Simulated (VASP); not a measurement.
# Al2O3 (R-3) in VASP: single point with r2SCAN

Aim: the single point of Al2O3 with r2SCAN.

Everything below comes from runs of VASP 6.6.1. Logs are shortened: lines on timing, memory, paths and dates and some standing lists are left out, and cuts for length are marked.

## 1. The cell of the first run

It takes space group R-3 (No. 148, trigonal). The conventional cell has a = 4.814 Å, b = 4.814 Å, c = 13.445 Å, α = 90.00°, β = 90.00°, γ = 120.00°. Al (site symmetry -3) has 6 O at 1.92 Å within 2.5 Å. Al (site symmetry -3) has 6 O at 1.92 Å and 2 Al at 2.60 Å within 2.6 Å. Al (site symmetry 3) has 6 O at 1.84 to 2.01 Å within 2.4 Å. Within 2.4 Å of O (site symmetry 1) lie 4 Al at 1.84 to 2.01 Å.

## 2. Single point, r2SCAN

Contents of POSCAR:

```
Al2O3
1.0
    2.4071010327      1.3897404275      4.4818246036
   -2.4071010327      1.3897404275      4.4818246036
    0.0000000000     -2.7794808601      4.4818246020
Al O
4 6
Direct
    1.0000000000      0.0000000000      0.0000000000
    0.5000000000      0.5000000000      0.5000000000
    0.3067275159      0.3067275159      0.3067275159
    0.6932724841      0.6932724841      0.6932724841
    0.8916369140      0.6042817630      0.2791968373
    0.7208031627      0.1083630860      0.3957182370
    0.3957182370      0.7208031627      0.1083630860
    0.6042817630      0.2791968373      0.8916369140
    0.2791968373      0.8916369140      0.6042817630
    0.1083630860      0.3957182370      0.7208031627
```

Contents of INCAR.step1:

```
PREC = Accurate ; ENCUT = 660
ISMEAR = 0 ; SIGMA = 0.02
LREAL = F ; LASPH = T
NELM = 120 ; NBANDS = 35
GGA = PE ; ALGO = Normal
EDIFF = 1E-5 ; LWAVE = T
LCHARG = F ; GGA_COMPAT = F
```

Contents of INCAR.step2:

```
PREC = Accurate ; ENCUT = 660
EDIFF = 1E-6 ; ISMEAR = 0
SIGMA = 0.02 ; LREAL = F
LASPH = T ; NELM = 120
ALGO = Normal ; ISIF = 2
LWAVE = F ; LCHARG = F
METAGGA = R2SCAN ; LMIXTAU = T
NBANDS = 35 ; ISTART = 1
GGA_COMPAT = F
```

Contents of KPOINTS:

```
regular mesh
0
Gamma
  6 6 6
```

Potentials or basis: VASP PAW PBE potentials, release 64 (Al, O).

The run is started by

```
cat potpaw_PBE.64/Al/POTCAR potpaw_PBE.64/O/POTCAR > POTCAR
cp INCAR.step1 INCAR
mpirun -np 1 vasp_std > vasp.out
cp INCAR.step2 INCAR
mpirun -np 1 vasp_std > vasp.out
```

OUTCAR:

```text
PREC = Accurate
   ENCUT = 660
   EDIFF = 1E-6
   ISMEAR = 0
   LREAL = F
   LASPH = T
   NELM = 120
   ISIF = 2
   METAGGA = R2SCAN
   ISTART = 1

 ion  position               nearest neighbor table
   1  0.000  0.000  0.000-   6 1.92   9 1.92   8 1.92   7 1.92   5 1.92  10 1.92   4 2.80   4 2.80
                             3 2.80   3 2.80   4 2.80   3 2.80
   2  0.500  0.500  0.500-   7 1.92   8 1.92   6 1.92   9 1.92   5 1.92  10 1.92   3 2.60   4 2.60
                             3 3.36   4 3.36   3 3.36   3 3.36   4 3.36   4 3.36
   3  0.307  0.307  0.307-   5 1.84   8 1.84   9 1.84  10 2.01   6 2.01   7 2.01   2 2.60   1 2.80
                             1 2.80   1 2.80   4 2.87   4 2.87   4 2.87   2 3.36   2 3.36   2 3.36
   4  0.693  0.693  0.693-  10 1.84   7 1.84   6 1.84   5 2.01   9 2.01   8 2.01   2 2.60   1 2.80
                             1 2.80   1 2.80   3 2.87   3 2.87   3 2.87   2 3.36   2 3.36   2 3.36
   5  0.892  0.604  0.279-   3 1.84   1 1.92   2 1.92   4 2.01
   6  0.721  0.108  0.396-   4 1.84   1 1.92   2 1.92   3 2.01
   7  0.396  0.721  0.108-   4 1.84   1 1.92   2 1.92   3 2.01
   8  0.604  0.279  0.892-   3 1.84   1 1.92   2 1.92   4 2.01
   9  0.279  0.892  0.604-   3 1.84   1 1.92   2 1.92   4 2.01
  10  0.108  0.396  0.721-   4 1.84   1 1.92   2 1.92   3 2.01

  LATTYP: Found a trigonal (rhomboedric) cell.
 ALAT       =     5.2737335555
 COS(alpha) =     0.5833395623

  Lattice vectors:

 A1 = (   2.4071010327,   1.3897404275,   4.4818246036)
 A2 = (  -2.4071010327,   1.3897404275,   4.4818246036)
 A3 = (   0.0000000000,  -2.7794808601,   4.4818246020)

Analysis of symmetry for initial positions (statically):
=====================================================================
 Subroutine PRICEL returns:
 Original cell was already a primitive cell.

 Routine SETGRP: Setting up the symmetry group for a
 trigonal (rhombohedral) supercell.

 Subroutine GETGRP returns: Found  6 space group operations
 (whereof  6 operations were pure point group operations)
 out of a pool of 12 trial point group operations.

The static configuration has the point symmetry S_6 .

Analysis of symmetry for dynamics (positions and initial velocities):
=====================================================================
 Subroutine PRICEL returns:
 Original cell was already a primitive cell.

 Routine SETGRP: Setting up the symmetry group for a
 trigonal (rhombohedral) supercell.

 Subroutine GETGRP returns: Found  6 space group operations
 (whereof  6 operations were pure point group operations)
 out of a pool of 12 trial point group operations.

The dynamic configuration has the point symmetry S_6 .

 Subroutine INISYM returns: Found  6 space group operations
 (whereof  6 operations are pure point group operations),
 and found     1 'primitive' translations

----------------------------------------------------------------------------------------

                                     Primitive cell

  volume of cell :      89.9568

  direct lattice vectors                    reciprocal lattice vectors
     2.407101033  1.389740428  4.481824604     0.207718743  0.119926472  0.074374471
    -2.407101033  1.389740428  4.481824604    -0.207718743  0.119926472  0.074374471
     0.000000000 -2.779480860  4.481824602     0.000000000 -0.239852944  0.074374471

  length of vectors
     5.273733556  5.273733556  5.273733556     0.251119487  0.251119487  0.251119487

  position of ions in fractional coordinates (direct lattice)
     0.000000000  0.000000000  0.000000000
     0.500000000  0.500000000  0.500000000
     0.306727516  0.306727516  0.306727516
     0.693272484  0.693272484  0.693272484
     0.891636914  0.604281763  0.279196837
     0.720803163  0.108363086  0.395718237
     0.395718237  0.720803163  0.108363086
     0.604281763  0.279196837  0.891636914
     0.279196837  0.891636914  0.604281763
     0.108363086  0.395718237  0.720803163

  ion indices of the primitive-cell ions
   primitive index   ion index
                 1           1
                 2           2
                 3           3
                 4           4
                 5           5
                 6           6
                 7           7
                 8           8
                 9           9
                10          10

----------------------------------------------------------------------------------------

 KPOINTS: regular mesh

Automatic generation of k-mesh.
 Grid dimensions read from file:
 generate k-points for:    6    6    6

 Generating k-lattice:

  Cartesian coordinates                     Fractional coordinates (reciprocal lattice)
     0.034619790  0.019987745  0.012395745     0.166666667  0.000000000  0.000000000
    -0.034619790  0.019987745  0.012395745     0.000000000  0.166666667  0.000000000
     0.000000000 -0.039975491  0.012395745     0.000000000  0.000000000  0.166666667

  Length of vectors
     0.041853248  0.041853248  0.041853248

  Shift w.r.t. Gamma in fractional coordinates (k-lattice)
     0.000000000  0.000000000  0.000000000

 Subroutine IBZKPT returns following result:
 ===========================================

 Found     40 irreducible k-points:

 Following reciprocal coordinates:
            Coordinates               Weight
  0.000000  0.000000  0.000000      1.000000
  0.166667  0.000000 -0.000000      6.000000
  0.333333 -0.000000 -0.000000      6.000000
  0.500000 -0.000000  0.000000      3.000000
  0.166667  0.166667 -0.000000      6.000000
  0.333333  0.166667  0.000000      6.000000
[... 16 lines left out ...]
  0.333333  0.333333  0.166667      6.000000
  0.500000  0.333333  0.166667      6.000000
 [... further k-points ...]
   k-points           NKPTS =     40   k-points in BZ     NKDIM =     40   number of bands    NBANDS=     35
   number of dos      NEDOS =    301   number of ions     NIONS =     10
   total plane-waves  NPLWV = 110592
   dimension x,y,z NGX =    48 NGY =   48 NGZ =   48
   dimension x,y,z NGXF=    96 NGYF=   96 NGZF=   96
   ions per type =               4   6
   NGX,Y,Z   is equivalent  to a cutoff of  15.13, 15.13, 15.13 a.u.
   NGXF,Y,Z  is equivalent  to a cutoff of  30.26, 30.26, 30.26 a.u.
 SYSTEM =  unknown system
   PREC   = accura    normal or accurate (medium, high low for compatibility)
   ISTART =      1    job   : 0-new  1-cont  2-samecut
   ICHARG =      0    charge: 1-file 2-atom 10-const
   ISPIN  =      1    spin polarized calculation?
   LNONCOLLINEAR =      F non collinear calculations
   LSORBIT =      F    spin-orbit coupling
   LASPH  =      T    aspherical Exc in radial PAW
   ENCUT  =  660.0 eV  48.51 Ry    6.96 a.u.  11.05 11.05 11.05*2*pi/ulx,y,z
   NELM   =    120;   NELMIN=  2; NELMDL=  0     # of ELM steps
   EDIFF  = 0.1E-05   stopping-criterion for ELM
   LREAL  =      F    real-space projection
   EDIFFG = 0.1E-04   stopping-criterion for IOM
   NSW    =      0    number of steps for IOM
   IBRION =     -1    ionic relax: 0-MD 1-quasi-New 2-CG
   NFREE  =      0    steps in history (QN), initial steepest desc. (CG)
   ISIF   =      2    stress and relaxation
   ISYM   =      2    0-nonsym 1-usesym 2-fastsym
   POTIM  = 0.5000    time-step for ionic-motion
   TEBEG  =    0.0;   TEEND  =   0.0 temperature during run
   PSTRESS=    0.0 pullay stress
   NELECT =      48.0000    total number of electrons
   NUPDOWN=      -1.0000    fix difference up-down
   EMIN   =  10.00;   EMAX   =-10.00  energy-range for DOS
   EFERMI =   0.00;   METHOD = LEGACY
   ISMEAR =     0;   SIGMA  =   0.02  broadening in eV -4-tet -1-fermi 0-gaus
   EFERMI_NEDOS =   21; number of points for ismear=-14 and -15
   IALGO  =     38    algorithm
   IMIX   =      4    mixing-type and parameters
     AMIX     =   0.40;   BMIX     =  1.00
     AMIX_MAG =   1.60;   BMIX_MAG =  1.00
  volume/ion in A,a.u.               =       9.00        60.71
  Fermi-wavevector in a.u.,A,eV,Ry     =   1.327834  2.509243 23.989028  1.763144
  Thomas-Fermi vector in A             =   2.457117
   LORBIT       =      0    0 simple, 1 ext, 2 COOP (PROOUT), +10 PAW based schemes
   METAGGA = R2SCAN    functional components
   LHFCALC =     F    Hartree Fock is set to
   AEXX    =    0.0000 exact exchange contribution
   IVDW    =     0    specifies the selected vdW correction
   LEPSILON=     F    determine dielectric tensor
   LRPA    =     F    only Hartree local field effects (RPA)
 non-spin polarized calculation
 Gauss-broadening in eV      SIGMA  =   0.02
  energy-cutoff  :      660.00
  volume of cell :       89.96
 maximum number of plane-waves:      3504
 NGX is ok and might be reduce to    48
   NGX = 23   NGY = 23   NGZ = 23

 number of electron      48.0000000 magnetization

 Free energy of the ion-electron system (eV)
  ---------------------------------------------------
  ext. energy  EPLUGINS =         0.00000000
  ---------------------------------------------------
  free energy    TOTEN  =       -95.49928528 eV

  energy without entropy =      -95.49928528  energy(sigma->0) =      -95.49928528

 E-fermi :   5.0138     XC(G=0): -11.8240

 val. band max:        4.9056927019   @ k =   0.1667   0.1667   0.1667
 cond. band min:      11.7183138375   @ k =   0.0000   0.0000   0.0000
 fundamental gap:      6.8126211355
 Fermi energy:         5.0138261283

 k-point     1 :       0.0000    0.0000    0.0000
  band No.  band energies     occupation
      1     -15.1827      2.00000
      2     -12.8851      2.00000
      3     -12.5556      2.00000
      4     -12.5556      2.00000
      5     -12.5387      2.00000
      6     -12.5387      2.00000
[... 27 lines left out ...]
     34      19.2093      0.00000
     35      19.9562      0.00000

 k-point     2 :       0.1667    0.0000   -0.0000
  band No.  band energies     occupation
      1     -15.0484      2.00000
      2     -12.9530      2.00000
      3     -12.7545      2.00000
      4     -12.7116      2.00000
      5     -12.4596      2.00000
      6     -12.4177      2.00000
[... 27 lines left out ...]
     34      19.3341      0.00000
     35      19.6684      0.00000

 k-point     3 :       0.3333   -0.0000   -0.0000
  band No.  band energies     occupation
      1     -14.6721      2.00000
      2     -13.4246      2.00000
      3     -12.8476      2.00000
      4     -12.7359      2.00000
      5     -12.4570      2.00000
      6     -12.3835      2.00000
[... 27 lines left out ...]
     34      19.0692      0.00000
     35      19.6276      0.00000

 k-point     4 :       0.5000   -0.0000    0.0000
  band No.  band energies     occupation
      1     -14.2563      2.00000
      2     -13.8973      2.00000
      3     -12.8985      2.00000
      4     -12.7054      2.00000
      5     -12.4376      2.00000
      6     -12.4136      2.00000
[... 27 lines left out ...]
     34      18.5653      0.00000
     35      19.3258      0.00000

 k-point     5 :       0.1667    0.1667   -0.0000
  band No.  band energies     occupation
      1     -15.0222      2.00000
      2     -12.9615      2.00000
      3     -12.7691      2.00000
      4     -12.7278      2.00000
      5     -12.4856      2.00000
      6     -12.4011      2.00000
[... 638 lines left out ...]
 k-point    22 :      -0.1667    0.1667    0.1667
  band No.  band energies     occupation
      1     -14.6935      2.00000
      2     -13.3223      2.00000
      3     -12.9062      2.00000
      4     -12.7367      2.00000
      5     -12.4792      2.00000
      6     -12.3880      2.00000
[... 27 lines left out ...]
     34      19.1179      0.00000
     35      19.3412      0.00000

 k-point    23 :       0.3333    0.3333    0.1667
  band No.  band energies     occupation
      1     -14.8608      2.00000
      2     -13.1920      2.00000
      3     -12.8060      2.00000
      4     -12.7573      2.00000
      5     -12.4838      2.00000
      6     -12.3732      2.00000
[... 27 lines left out ...]
     34      19.2519      0.00000
     35      19.5497      0.00000

 k-point    24 :       0.5000    0.3333    0.1667
  band No.  band energies     occupation
      1     -14.5640      2.00000
      2     -13.3494      2.00000
      3     -13.0426      2.00000
      4     -12.8756      2.00000
      5     -12.4342      2.00000
      6     -12.3344      2.00000
[... 27 lines left out ...]
     34      19.0634      0.00000
     35      19.4571      0.00000

 [... further k-points ...]

------------------------ aborting loop because EDIFF is reached ----------------------------------------

  FORCE on cell =-STRESS in cart. coord.  units (eV):
  Direction    XX          YY          ZZ          XY          YZ          ZX
  --------------------------------------------------------------------------------------
  -------------------------------------------------------------------------------------
  Total       -1.5848682     -1.5848682     -1.6826634     -0.0000000      0.0000000      0.0000000
  in kB      -28.2273178    -28.2273178    -29.9691005     -0.0000000      0.0000000      0.0000000
  external PRESSURE =     -28.8079120 kB  Pullay stress =       0.0000000 kB

 VOLUME and BASIS-vectors are now :
 -----------------------------------------------------------------------------
  energy-cutoff  :      660.00
  volume of cell :       89.96
      direct lattice vectors                 reciprocal lattice vectors
     2.407101033  1.389740428  4.481824604     0.207718743  0.119926472  0.074374471
    -2.407101033  1.389740428  4.481824604    -0.207718743  0.119926472  0.074374471
     0.000000000 -2.779480860  4.481824602     0.000000000 -0.239852944  0.074374471

 POSITION                                       TOTAL-FORCE (eV/Angst)
 -----------------------------------------------------------------------------------
      0.00000      0.00000      0.00000         0.000000      0.000000      0.000000
      0.00000     -0.00000      6.72274         0.000000      0.000000      0.000000
      0.00000     -0.00000      4.12410         0.000000      0.000000     -0.001356
      0.00000     -0.00000      9.32138         0.000000     -0.000000      0.001356
      0.69169      1.30292      7.95576         0.063253     -0.035242      0.128807
      1.47421      0.05243      5.48972         0.001106     -0.072399     -0.128807
     -0.78251      1.25048      5.48972         0.062147      0.037157     -0.128807
      0.78251     -1.25048      7.95576        -0.062147     -0.037157      0.128807
     -1.47421     -0.05243      7.95576        -0.001106      0.072399      0.128807
     -0.69169     -1.30292      5.48972        -0.063253      0.035242     -0.128807
 -----------------------------------------------------------------------------------
    total drift:                               -0.000000      0.000000     -0.000000

  FREE ENERGIE OF THE ION-ELECTRON SYSTEM (eV)
  ---------------------------------------------------
  free  energy   TOTEN  =       -95.4992852786 eV

  energy  without entropy=      -95.4992852786  energy(sigma->0) =      -95.49928528
```

It took 28 min on 1 thread of AMD EPYC 9755, shared host; peak memory 0.38 GiB.

Results:

```yaml
Free_energy: -95.4993 eV
Pressure: -2.9 GPa
Largest_force: 0.148 eV/Å
Band_gap_on_the_k_mesh: 6.81 eV (least direct gap 6.83 eV)
```

Forces on the atoms (eV/Å):
```
Al   0.000  0.000  0.000
Al   0.000  0.000  0.000
Al   0.000  0.000 -0.001
Al   0.000  0.000  0.001
O    0.063 -0.035  0.129
O    0.001 -0.072 -0.129
O    0.062  0.037 -0.129
O   -0.062 -0.037  0.129
O   -0.001  0.072  0.129
O   -0.063  0.035 -0.129
```

Caveat: the PAW data sets were made with another functional, which shifts forces and pressure a little. A k mesh can miss the band edges.
